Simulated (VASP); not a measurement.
Here is a VASP 6.6.1 calculation.

Contents of POSCAR:

```
Eu2Sb2Au
1.0
    2.4151920000      4.1505270000     -0.0051490000
   -2.3836040000      4.1322890000     -0.0008080000
   -0.0078900000     -0.0062500000      8.5865570000
Sb Au Eu
2 1 2
Direct
    0.3419260000      0.3047430000      0.2440760000
    0.6797100000      0.6437920000      0.7980030000
    0.3306360000      0.3026770000      0.7671170000
    0.9534950000      0.0410590000      0.9666270000
    0.0532640000      0.9661580000      0.4998310000
```

The input INCAR.step1:

```
PREC = Accurate
ENCUT = 520
EDIFF = 1E-7
ISMEAR = -1
SIGMA = 0.1
LREAL = False
LASPH = True
NELM = 150
ALGO = Normal
ISIF = 2
LWAVE = False
LCHARG = True
ISPIN = 2
MAGMOM = -0.08 -0.03 -0.02 7.44 7.6
LMAXMIX = 6
LDAU = True
LDAUTYPE = 2
LDAUL = -1 -1 3
LDAUU = 0 0 2.44
LDAUJ = 0 0 0
LDAUPRINT = 1
GGA = PE
NBANDS = 40
```

KPOINTS.step1

```
regular mesh
0
Gamma
  4 4 2
```

Contents of INCAR.step2:

```
PREC = Accurate
ENCUT = 520
EDIFF = 1E-7
ISMEAR = -5
SIGMA = 0.1
LREAL = False
LASPH = True
NELM = 150
ALGO = Normal
ISIF = 2
LWAVE = False
LCHARG = False
ISPIN = 2
MAGMOM = -0.08 -0.03 -0.02 7.44 7.6
LORBIT = 10
LMAXMIX = 6
LDAU = True
LDAUTYPE = 2
LDAUL = -1 -1 3
LDAUU = 0 0 2.44
LDAUJ = 0 0 0
LDAUPRINT = 1
GGA = PE
NBANDS = 40
NEDOS = 2001
ICHARG = 11
```

KPOINTS.step2

```
regular mesh
0
Gamma
  6 6 3
```

Potentials or basis: VASP PAW PBE potentials, release 64 (Sb, Au, Eu).

Run with:

```console
$ cat potpaw_PBE.64/Sb/POTCAR potpaw_PBE.64/Au/POTCAR potpaw_PBE.64/Eu/POTCAR > POTCAR
$ cp INCAR.step1 INCAR
$ cp KPOINTS.step1 KPOINTS
$ mpirun -np 1 vasp_std > vasp.out
$ cp INCAR.step2 INCAR
$ cp KPOINTS.step2 KPOINTS
$ mpirun -np 1 vasp_std > vasp.out
```

**Question.** What does it give for the site moments?

**Answer.** Sb -0.06, -0.03; Au -0.02; Eu +6.65, +6.67 μB.

**Question.** Predict the net moment.

**Answer.** 13.81 μB per cell.

Eigenvalues of the final occupation matrices:
| site | spin | trace | eigenvalues |
| --- | --- | --- | --- |
| site 4 f | 1 | 6.69 | 0.93 0.94 0.95 0.96 0.96 0.97 0.97 |
| site 4 f | 2 | 0.01 | 0.00 0.00 0.00 0.00 0.00 0.00 0.00 |
| site 5 f | 1 | 6.76 | 0.95 0.95 0.97 0.97 0.97 0.97 0.97 |
| site 5 f | 2 | 0.00 | 0.00 0.00 0.00 0.00 0.00 0.00 0.00 |

Caveat: the k points lie up to 0.38 Å⁻¹ apart; spin-orbit coupling is left out, which moves the levels of the heavy elements. The state reached can hang on the start; a lower one may exist.

The VASP run behind this (5 atoms in its input) needed 33 min (wall time) on one MPI rank of AMD EPYC 7R13 (Zen 3). The host was shared with other jobs.
